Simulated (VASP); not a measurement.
# Sr7Ti8O24 (a cell with a defect) in VASP: a series of runs

The runs below take Sr7Ti8O24 (a cell with a defect) through single point, with PBE.

Everything below comes from runs of VASP 6.6.1. Logs are shortened: lines on timing, memory, paths and dates and some standing lists are left out, and cuts for length are marked.

## (1) The cell of the first run

The cell holds a defect, 39 atoms: a = 7.873 Å, b = 7.873 Å, c = 7.873 Å, α = 90.00°, β = 90.00°, γ = 90.00°.

## (2) Single point, PBE, collinear spin

Contents of INCAR:

```
PREC     = Accurate       # precision mode
ENCUT    = 520            # plane-wave cutoff, eV
EDIFF    = 1E-6           # SCF threshold, eV
ISMEAR   = -1             # smearing method
SIGMA    = 0.01           # smearing width, eV
LREAL    = Auto         
LASPH    = True           # aspherical terms in the spheres
NELM     = 200            # most SCF steps
ALGO     = Normal         # electronic algorithm
ISIF     = 2              # what is computed and relaxed
LWAVE    = False          # write WAVECAR
LCHARG   = False          # write CHGCAR
ISPIN    = 2              # spin polarisation
MAGMOM   = 0 0 0 0 0 0 0 -0.01 -0.02 -0.01 -0.02 0 0 0 0 0.11 0.12 0.01 0.18 0.08 0 0.08 0.16 0.01 0.15 0.12 0 0.01 0.01 0.01 0 0 0 0.01 0 0.01 0 0 0 # initial moments
LORBIT   = 11             # projections on sites
NUPDOWN  = 1.0            # fixed moment
LMAXMIX  = 4              # l up to which the mixer works
GGA      = PE             # functional
NELECT   = 311.0        
NBANDS   = 184            # bands
GGA_COMPAT= False
```

Contents of KPOINTS:

```
Automatic mesh
0
Gamma
  1 1 1
```

Contents of POSCAR:

```
Sr7Ti8O24
1.0
    7.8730892700      0.0000000000      0.0000000000
    0.0000000000      7.8730892700      0.0000000000
    0.0000000000      0.0000000000      7.8730892700
Sr Ti O
7 8 24
Direct
   -0.0027853107      0.0056835377      0.0210499328
   -0.0168886692      0.0100711420      0.4996549468
   -0.0094795064      0.4990941758      0.0202954640
   -0.0907594180      0.5027368374      0.5015896384
    0.4581984119      0.0010886451      0.0046026406
    0.4950133126      0.0002658423      0.5295349585
    0.4879327375      0.5111008985     -0.0017737637
    0.2424217400      0.2703584231      0.2761636412
    0.2295180377      0.2750610244      0.7475026382
    0.2384150536      0.7485049131      0.2814823920
    0.2202933233      0.7493597237      0.7487504330
    0.7144931052      0.2586364679      0.2582043630
    0.7320159600      0.2588330870      0.7748584819
    0.7207366518      0.7660512657      0.2596617325
    0.7410605672      0.7686968600      0.7767051522
    0.2469552844     -0.0122025798      0.2450552679
    0.2256119471      0.2387231918     -0.0178259124
    0.0125344698      0.2519510362      0.2675276410
    0.2327664449     -0.0102000622      0.7392617815
    0.2825225174      0.2316020989      0.4994646784
    0.0053663814      0.2765366841      0.7045858125
    0.2611580956      0.4986446699      0.2259923569
    0.2229423470      0.7457626605     -0.0147642172
    0.0089355014      0.7326661495      0.2819233879
    0.2873813471      0.5002215604      0.7542871415
    0.3004295924      0.7491075990      0.5019413428
    0.0025613834      0.7167125643      0.6984837605
    0.7607469946     -0.0023004947      0.2342536629
    0.7889499010      0.2410262268     -0.0013779851
    0.4933783762      0.2365624136      0.2047976270
    0.7978072882     -0.0025303917      0.7500760880
    0.7321869221      0.2314703844      0.4884284768
    0.5094005494      0.2114298394      0.7736255479
    0.7472596586      0.4925494767      0.2310432332
    0.8036520079      0.7487478927     -0.0009883033
    0.5017898139      0.7538103274      0.1983728301
    0.7408078075      0.4943899233      0.7668104340
    0.7282174510      0.7647441549      0.4905919224
    0.5160445742      0.7797612588      0.7847874942
```

Potentials or basis: VASP PAW PBE potentials, release 64 (Sr_sv, Ti_sv, O).

Command:

```bash
cat potpaw_PBE.64/Sr_sv/POTCAR potpaw_PBE.64/Ti_sv/POTCAR potpaw_PBE.64/O/POTCAR > POTCAR
mpirun -np 1 vasp_gam > vasp.out
```

OUTCAR:

```text
PREC = Accurate
   ENCUT = 520
   EDIFF = 1E-6
   ISMEAR = -1
   LREAL = Auto
   LASPH = True
   NELM = 200
   ISIF = 2
   ISPIN = 2
   LORBIT = 11
   NUPDOWN = 1.0
   GGA = PE
   NELECT = 311.0

 ion  position               nearest neighbor table
   1  0.997  0.006  0.021-  29 2.48  28 2.51  35 2.54  17 2.59  16 2.65  31 2.65  23 2.72  18 2.75
                            19 2.89  24 2.97  21 3.28  15 3.35  27 3.41  11 3.43  14 3.44  10 3.45
   2  0.983  0.010  0.500-  31 2.45  32 2.64  18 2.65  21 2.65  28 2.73  19 2.73  24 2.78  38 2.79
                            27 2.79  16 2.89  20 2.93  26 3.23  10 3.35   8 3.39  14 3.40  11 3.40
   3  0.991  0.499  0.020-  35 2.46  34 2.53  29 2.58  22 2.68  23 2.68  18 2.76  24 2.77  17 2.78
                            37 2.80  21 3.04  27 3.06  25 3.14   8 3.35   9 3.36  13 3.38  11 3.42
   4  0.909  0.503  0.502-  27 2.40  37 2.47  34 2.48  38 2.51  21 2.51  32 2.55  24 2.62  18 2.82
                            12 3.12  14 3.18  13 3.20  15 3.29  22 3.52   9 3.65   8 3.66  10 3.67
   5  0.458  0.001  0.005-  30 2.45  33 2.49  36 2.50  39 2.50  16 2.52  17 2.62  23 2.74  19 2.74
                            28 2.99  29 3.22  31 3.34  35 3.37  11 3.39  15 3.40  10 3.42  14 3.42
   6  0.495  0.000  0.530-  20 2.48  26 2.51  33 2.54  38 2.63  32 2.63  19 2.65  39 2.66  31 2.95
                            16 2.97  28 3.13  30 3.16  36 3.25  15 3.30  14 3.33  13 3.37  11 3.40
   7  0.488  0.511  0.998-  36 2.48  25 2.49  22 2.53  37 2.70  30 2.71  39 2.71  34 2.75  23 2.79
                            33 2.95  17 2.98  35 3.11  29 3.18  13 3.28  15 3.34  12 3.36   9 3.39
   8  0.242  0.270  0.276-  20 1.81  18 1.82  22 1.85  30 2.07  16 2.24  17 2.33   3 3.35   2 3.39
                             5 3.46   1 3.48   7 3.48   6 3.53   4 3.66
   9  0.230  0.275  0.748-  21 1.80  25 1.83  17 1.87  20 2.03  19 2.25  33 2.27   3 3.36   7 3.39
[... 23 lines left out ...]
  26  0.300  0.749  0.502-  10 1.80  11 2.04   6 2.51   2 3.23
  27  0.003  0.717  0.698-  11 1.78  15 2.19   4 2.40   2 2.79   3 3.06   1 3.41
  28  0.761  0.998  0.234-  14 1.86  12 2.09   1 2.51   2 2.73   5 2.99   6 3.13
  29  0.789  0.241  0.999-  13 1.82  12 2.13   1 2.48   3 2.58   7 3.18   5 3.22
  30  0.493  0.237  0.205-  12 1.80   8 2.07   5 2.45   7 2.71   6 3.16
  31  0.798  0.997  0.750-  15 1.87  13 2.13   2 2.45   1 2.65   6 2.95   5 3.34
  32  0.732  0.231  0.488-  12 1.83  13 2.27   4 2.55   6 2.63   2 2.64
  33  0.509  0.211  0.774-  13 1.79   9 2.27   5 2.49   6 2.54   7 2.95
  34  0.747  0.493  0.231-  12 1.87  14 2.18   4 2.48   3 2.53   7 2.75
  35  0.804  0.749  0.999-  15 1.83  14 2.16   3 2.46   1 2.54   7 3.11   5 3.37
  36  0.502  0.754  0.198-  14 1.79  10 2.17   7 2.48   5 2.50   6 3.25
  37  0.741  0.494  0.767-  13 1.86  15 2.16   4 2.47   7 2.70   3 2.80
  38  0.728  0.765  0.491-  14 1.82  15 2.26   4 2.51   6 2.63   2 2.79
  39  0.516  0.780  0.785-  15 1.77  11 2.36   5 2.50   6 2.66   7 2.71

  LATTYP: Found a simple cubic cell.
 ALAT       =     7.8730892700

  Lattice vectors:

 A1 = (   7.8730892700,   0.0000000000,   0.0000000000)
 A2 = (   0.0000000000,   7.8730892700,   0.0000000000)
 A3 = (   0.0000000000,   0.0000000000,   7.8730892700)

Analysis of symmetry for initial positions (statically):
[... 247 lines left out ...]
  band No.  band energies     occupation
      1     -52.8795      1.00000
      2     -52.8476      1.00000
      3     -52.7775      1.00000
      4     -52.7667      1.00000
      5     -52.7386      1.00000
      6     -52.7269      1.00000
[... 159 lines left out ...]
    166       7.2151      0.00000
    167       7.2881      0.00000
 Fermi energy:         3.3007669810

 spin component 2

 k-point     1 :       0.0000    0.0000    0.0000
  band No.  band energies     occupation
      1     -52.8960      1.00000
      2     -52.8503      1.00000
      3     -52.7992      1.00000
      4     -52.7906      1.00000
      5     -52.7542      1.00000
      6     -52.7419      1.00000
[... 159 lines left out ...]
    166       7.2165      0.00000
    167       7.2967      0.00000
 [bands above 167 left out]

------------------------ aborting loop because EDIFF is reached ----------------------------------------

  FORCE on cell =-STRESS in cart. coord.  units (eV):
  Direction    XX          YY          ZZ          XY          YZ          ZX
  --------------------------------------------------------------------------------------
  -------------------------------------------------------------------------------------
  Total       31.0722836     18.4152870     23.8461153     -1.0817378      1.4271921     -1.2254305
  in kB      102.0112870     60.4579680     78.2875487     -3.5513794      4.6855168     -4.0231271
  external PRESSURE =      80.2522679 kB  Pullay stress =       0.0000000 kB

 VOLUME and BASIS-vectors are now :
 -----------------------------------------------------------------------------
  energy-cutoff  :      520.00
  volume of cell :      488.02
      direct lattice vectors                 reciprocal lattice vectors
     7.873089270  0.000000000  0.000000000     0.127014945  0.000000000  0.000000000
     0.000000000  7.873089270  0.000000000     0.000000000  0.127014945  0.000000000
     0.000000000  0.000000000  7.873089270     0.000000000  0.000000000  0.127014945

 POSITION                                       TOTAL-FORCE (eV/Angst)
 -----------------------------------------------------------------------------------
      7.85116      0.04475      0.16573        -0.042000     -0.008745     -0.052261
      7.74012      0.07929      3.93383         0.017953     -0.020377      0.016437
      7.79846      3.92941      0.15979         0.020129     -0.001727     -0.066896
      7.15853      3.95809      3.94906         0.798101     -0.076030     -0.131603
      3.60744      0.00857      0.03624         0.037014      0.010206      0.014769
      3.89728      0.00209      4.16908         0.032692     -0.003862     -0.030468
[... 31 lines left out ...]
      5.73332      6.02090      3.86247        -0.010243     -0.134260      0.126750
      4.06286      6.13913      6.17870        -0.183936     -0.007680      0.016280
 -----------------------------------------------------------------------------------
    total drift:                               -0.034510      0.018751     -0.008745

  FREE ENERGIE OF THE ION-ELECTRON SYSTEM (eV)
  ---------------------------------------------------
  free  energy   TOTEN  =      -305.7058333639 eV

  energy  without entropy=     -305.7057038148  energy(sigma->0) =     -305.70576859

 total charge

# of ion       s       p       d       tot
------------------------------------------
    1        2.004   5.815   0.234   8.053
    2        2.001   5.805   0.223   8.029
    3        2.002   5.808   0.228   8.038
    4        2.011   5.831   0.277   8.118
    5        2.008   5.825   0.256   8.089
    6        2.003   5.812   0.230   8.045
[... 31 lines left out ...]
   38        1.567   3.479   0.000   5.046
   39        1.572   3.485   0.000   5.056
--------------------------------------------------
tot         69.519 174.624  16.807 260.950

 magnetization (x)

# of ion       s       p       d       tot
------------------------------------------
    1       -0.000  -0.001  -0.001  -0.002
    2       -0.000  -0.000  -0.001  -0.001
    3       -0.000  -0.000  -0.001  -0.002
    4       -0.000  -0.000  -0.000  -0.000
    5       -0.000  -0.000  -0.001  -0.002
    6       -0.000  -0.000  -0.001  -0.002
[... 31 lines left out ...]
   38        0.000   0.007   0.000   0.007
   39       -0.000   0.000   0.000   0.000
--------------------------------------------------
tot          0.009   0.955  -0.112   0.851
```

Run time: 4.7 min. Hardware: 1 thread of Oxide Virtual Turin-like, shared host; peak memory 0.63 GiB.

What came out:

* Free energy: -305.7058 eV
* Largest force: 0.812 eV/Å
* Net moment: 1.00 μB per cell
* Site moments: Sr -0.00; Ti -0.02, -0.03, -0.00 (each value once); O +0.11, +0.12, +0.01, +0.14, +0.08, +0.00, +0.07, +0.13, +0.10, +0.02 (each value once) μB
* Valence electrons inside the program's atomic spheres: Sr 8.05, 8.03, 8.04, 8.12, 8.09 (each value once); Ti 10.42, 10.41, 10.43, 10.45 (each value once); O 5.02, 5.04, 5.01, 5.05, 5.06, 5.03, 5.07, 5.08 (each value once)

Forces on the atoms (eV/Å):
```
Sr  -0.042 -0.009 -0.052
Sr   0.018 -0.020  0.016
Sr   0.020 -0.002 -0.067
Sr   0.798 -0.076 -0.132
Sr   0.037  0.010  0.015
Sr   0.033 -0.004 -0.030
Sr   0.026 -0.013  0.003
Ti   0.049 -0.038 -0.075
Ti   0.101 -0.082  0.004
Ti   0.070 -0.021 -0.117
Ti   0.122  0.003  0.009
Ti   0.040  0.007  0.013
Ti  -0.002  0.016 -0.165
Ti   0.032 -0.114 -0.003
Ti  -0.026 -0.087 -0.156
O   -0.041  0.050  0.004
O   -0.007 -0.002  0.088
O   -0.124  0.039  0.018
O    0.020  0.072  0.023
O   -0.029 -0.013  0.043
O   -0.056 -0.034  0.029
O   -0.021  0.041  0.015
O   -0.008  0.018  0.104
O   -0.098 -0.034  0.018
O   -0.020  0.057  0.001
O   -0.023  0.012  0.073
O   -0.020  0.059  0.063
O   -0.034  0.018  0.058
O   -0.083  0.031  0.025
O   -0.067  0.013  0.026
O   -0.101  0.018 -0.021
O    0.004  0.040  0.116
O   -0.141  0.030 -0.008
O   -0.026  0.080  0.000
O   -0.082 -0.022  0.046
O   -0.095  0.005  0.037
O   -0.029  0.095 -0.163
O   -0.010 -0.134  0.127
O   -0.184 -0.008  0.016
```

Caveat: the k points lie up to 0.80 Å⁻¹ apart; the cell carries a net charge on a neutralising background, which shifts energy and pressure; the cell is charged against a uniform background, so pressure and absolute levels hang on convention; the total moment is fixed, so each spin has its own Fermi level and the state may be an excited one.

## (3) Single point, PBE, collinear spin

Contents of INCAR:

```
SYSTEM = Sr7Ti8O24
PREC = Accurate
ENCUT = 520
EDIFF = 1E-6
ISMEAR = -1
SIGMA = 0.01
LREAL = Auto
LASPH = .TRUE.
NELM = 200
ALGO = Normal
ISIF = 2
LWAVE = .FALSE.
LCHARG = .FALSE.
ISPIN = 2
MAGMOM = 0 0 0 0 0 0 0 -0.01 -0.02 -0.01 -0.02 0 0 0 0 0.11 0.12 0.01 0.18 0.08 0 0.08 0.16 0.01 0.15 0.12 0 0.01 0.01 0.01 0 0 0 0.01 0 0.01 0 0 0
LORBIT = 11
NUPDOWN = 1.0
LMAXMIX = 4
GGA = PE
NBANDS = 184
NELECT = 311.0
GGA_COMPAT = .FALSE.
```

Contents of KPOINTS:

```
Automatic mesh
0
G
  1 1 1
  0 0 0
```

Contents of POSCAR:

```
Sr7Ti8O24
1.0
    7.8730892700      0.0000000000      0.0000000000
    0.0000000000      7.8730892700      0.0000000000
    0.0000000000      0.0000000000      7.8730892700
Sr Ti O
7 8 24
Direct
    0.0126233803      0.0039793782      0.0292247417
   -0.0204692205      0.0140996750      0.4944797228
   -0.0094777282      0.4972891664      0.0327337835
   -0.2767278415      0.5133813248      0.5276913366
    0.4479395418     -0.0020001043     -0.0012157871
    0.4905044091      0.0010143414      0.5322158630
    0.4820783646      0.5086346493     -0.0046148340
    0.2434863793      0.2710684366      0.2784713757
    0.2164711896      0.2772736248      0.7396954106
    0.2363502986      0.7452317380      0.2834931656
    0.2061145180      0.7394839307      0.7378609337
    0.7154007540      0.2509261527      0.2476546287
    0.7464552730      0.2481972366      0.7937975534
    0.7254712609      0.7777499772      0.2480491371
    0.7587143744      0.7806417264      0.7903322046
    0.2547772458     -0.0139196948      0.2489659310
    0.2225380584      0.2424700057     -0.0257671408
    0.0192032625      0.2425943533      0.2649883582
    0.2247351629     -0.0140265144      0.7351689790
    0.2882530506      0.2354592888      0.5016206300
   -0.0044716882      0.2860568352      0.6943713976
    0.2628344388      0.5002206713      0.2269527169
    0.2201335385      0.7432130895     -0.0235208815
    0.0097172784      0.7423902867      0.2790946380
    0.2881314973      0.5009541826      0.7478290666
    0.3031210390      0.7449092470      0.5042633030
   -0.0122786617      0.7036067813      0.6885395064
    0.7625936648      0.0024348765      0.2219121288
    0.8057934798      0.2328255069      0.0097675763
    0.4922043771      0.2376790020      0.1957013247
    0.8160444750      0.0025324240      0.7598587790
    0.7234743320      0.2182181531      0.4773563300
    0.5215812827      0.2105409888      0.7770418689
    0.7466939340      0.4875884000      0.2289144627
    0.8173559043      0.7547973605      0.0066347527
    0.5058347319      0.7524526646      0.1932193257
    0.7419245228      0.4865449722      0.8113148195
    0.7252403477      0.7970968936      0.4796588570
    0.5323691700      0.7776472221      0.7817626333
```

Potentials or basis: VASP PAW PBE potentials, release 64 (Sr_sv, Ti_sv, O).

Command:

```bash
cat potpaw_PBE.64/Sr_sv/POTCAR potpaw_PBE.64/Ti_sv/POTCAR potpaw_PBE.64/O/POTCAR > POTCAR
mpirun -np 1 vasp_gam > vasp.out
```

Wall time 4.6 min (1 thread of Oxide Virtual Turin-like, shared host); peak memory 0.65 GiB.

The run converged. Its results:

| Item | Value |
| --- | --- |
| Free energy | -302.8971 eV |
| Largest force | 0.121 eV/Å |
| Net moment | 1.00 μB per cell |
| Site moments | Sr -0.00; Ti -0.02, -0.03, -0.00 (each value once); O +0.10, +0.11, +0.01, +0.15, +0.07, +0.00, +0.08, +0.14, +0.13 (each value once) μB |
| Valence electrons inside the program's atomic spheres | Sr 8.10, 8.04, 8.06, 8.23, 8.07 (each value once); Ti 10.44, 10.43, 10.42, 10.41, 10.48, 10.53, 10.51, 10.57; O 5.02, 5.04, 4.99, 5.06, 5.00, 5.03, 5.09, 5.11, 5.07, 5.05, 5.08 (each value once) |

Forces on the atoms (eV/Å):
```
Sr   0.034 -0.016 -0.010
Sr   0.030 -0.013 -0.022
Sr   0.043 -0.009 -0.019
Sr  -0.021 -0.011 -0.007
Sr   0.017 -0.009 -0.018
Sr   0.002 -0.003 -0.010
Sr   0.005 -0.011 -0.007
Ti   0.065 -0.053 -0.045
Ti   0.094 -0.067 -0.033
Ti   0.070 -0.034 -0.069
Ti   0.088 -0.021 -0.027
Ti   0.076 -0.029 -0.013
Ti   0.043 -0.009 -0.089
Ti   0.080 -0.076 -0.031
Ti   0.044 -0.062 -0.082
O    0.008  0.056  0.024
O    0.005  0.012  0.052
O   -0.105  0.010  0.002
O   -0.015  0.049  0.000
O    0.003  0.023  0.048
O   -0.094  0.017 -0.017
O   -0.003  0.046  0.016
O   -0.002  0.000  0.053
O   -0.100 -0.001  0.008
O    0.005  0.045 -0.024
O    0.011 -0.016  0.051
O   -0.083 -0.025 -0.024
O   -0.022  0.053  0.000
O   -0.001  0.004  0.076
O   -0.056  0.010  0.004
O    0.002  0.046  0.008
O    0.000 -0.048  0.058
O   -0.073  0.018 -0.005
O   -0.001  0.048 -0.039
O   -0.012 -0.001  0.058
O   -0.078 -0.006  0.014
O    0.015  0.029  0.080
O    0.012  0.068  0.051
O   -0.085 -0.017 -0.014
```

Caveat: the k points lie up to 0.80 Å⁻¹ apart; the cell carries a net charge on a neutralising background, which shifts energy and pressure; the cell is charged against a uniform background, so pressure and absolute levels hang on convention; the total moment is fixed, so each spin has its own Fermi level and the state may be an excited one.

[end of part 1 of 2]
